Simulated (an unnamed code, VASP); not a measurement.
## One calculation of Co, two programs

```
Co
1.0
     2.50740    0.00000    0.00000
     1.25370    2.17147    0.00000
     0.00000    0.00000    8.13980
Co
4
Direct
  0.66667 0.66667 0.12500
  0.66667 0.66667 0.62500
  0.33333 0.33333 0.37500
  0.33333 0.33333 0.87500
```

Alike in both runs: task single point; functional PBE; k mesh 14 × 14 × 4; occupations fermi-dirac, width 0.08 eV; no spin polarisation.

|  | VASP | unnamed code |
| --- | --- | --- |
| version | VASP 6.6.1 | unnamed code |
| potentials or method | VASP PAW PBE potentials, release 64 (Co) | PAW with the unnamed code's default frozen-core files, scalar-relativistic |
| plane-wave cutoff (eV) | 520 | 420 |
| valence electrons in the cell | 36 | 68 |

```tsv
	VASP	unnamed code	unnamed code less VASP
pressure (GPa)	-14.9	-14.6	+0.33
traceless stress, the component that is largest in VASP (GPa)	-1.35	-1.33	+0.020
```

The functional is the same, so the differences come from potentials, cutoffs and numerics. VASP's potentials hold 36 valence electrons a cell and the unnamed code's 68, so a difference there can come from the potentials and not from the codes.

Run times:

- unnamed code: 2.6 s of wall time on 2 threads of an Arm Neoverse V2, started by `dft run input.yaml --threads 2 --pin off --max-ram 6144MiB --backend cpu --events-out ev --progress --plain --runs-dir out`.

Each time is that of a single run on a host shared with other jobs, which can slow it. A run may also have computed things that aren't shown. The unnamed code was a development build. These times show the scale of the cost.
